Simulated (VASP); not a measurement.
**Si7Ge: single point with PBEsol**

Si7Ge:

```
Ge Si
1.0
    -3.84369    0.00000    0.00000
     0.00000    0.00007   -6.35269
     0.00000   -6.65514    0.00007
Ge Si
1 7
Direct
  0.00000 0.99923 0.66644
  0.50000 0.00037 0.16690
  0.50000 0.49996 0.83458
  0.00000 0.50046 0.33209
  0.00000 0.62042 0.66648
  0.50000 0.62745 0.16695
  0.50000 0.12821 0.83744
  0.00000 0.12789 0.32912
```

```yaml
Program: VASP 6.6.1
Task: single point
Functional: PBEsol
Potentials_or_basis: VASP PAW PBE potentials, release 64 (Ge_d, Si)
Cutoff: 500 eV
k_mesh: 4 × 4 × 2
Occupations: gaussian, width 0.01 eV
Spin: no spin polarisation
Dipole_correction: no
Further_INCAR_settings: ALGO = Normal; EDIFF = 1e-06; NBANDS = 31
```

The pressure is 0.1 GPa. The largest force is 0.030 eV/Å and the band gap on the k mesh is 0.19 eV (least direct gap 0.27 eV).

Forces in eV/Å, atoms in the order of the input:
```
Ge   0.000  0.010  0.000
Si   0.000  0.030  0.003
Si   0.000 -0.007  0.003
Si   0.000 -0.024  0.005
Si   0.000  0.023 -0.013
Si   0.000  0.008  0.002
Si   0.000 -0.020 -0.004
Si   0.000 -0.020  0.005
```

Stress tensor (GPa, compression positive):
```
 1.05  0.00  0.00
 0.00 -0.61  0.00
 0.00  0.00 -0.08
```

Levels at points of the mesh, in eV from the valence-band top:
```tsv
k point	band 18	band 19	band 20	band 21	band 22	band 23	band 24	band 25
(0.00, 0.00, 0.00)	-1.44	-0.37	-0.01	0.00	0.27	0.79	1.90	1.94
(0.50, 0.00, 0.00)	-2.84	-2.83	-2.72	-2.67	1.26	1.27	3.65	3.77
(0.00, 0.50, 0.00)	-1.05	-1.04	-0.88	-0.86	0.64	0.81	1.42	1.58
(0.50, 0.50, 0.00)	-2.40	-2.38	-2.36	-2.22	1.55	1.61	1.69	1.89
(0.00, 0.00, 0.50)	-1.49	-1.41	-0.99	-0.81	0.83	0.96	2.78	2.81
(0.50, 0.00, 0.50)	-3.07	-3.06	-1.51	-1.46	0.19	0.36	2.06	2.35
(0.00, 0.50, 0.50)	-1.97	-1.96	-1.95	-1.70	1.27	1.31	1.35	1.62
(0.50, 0.50, 0.50)	-2.52	-2.47	-2.40	-2.37	0.50	0.76	0.78	0.93
```

It took 47 s on 1 thread of Intel(R) Xeon(R) Processor (Emerald Rapids), with other jobs on the host, peak memory 0.28 GiB.

Caveat: the k points lie up to 0.47 Å⁻¹ apart; the PAW data sets were made with another functional, which shifts forces and pressure a little. A k mesh can miss the band edges.
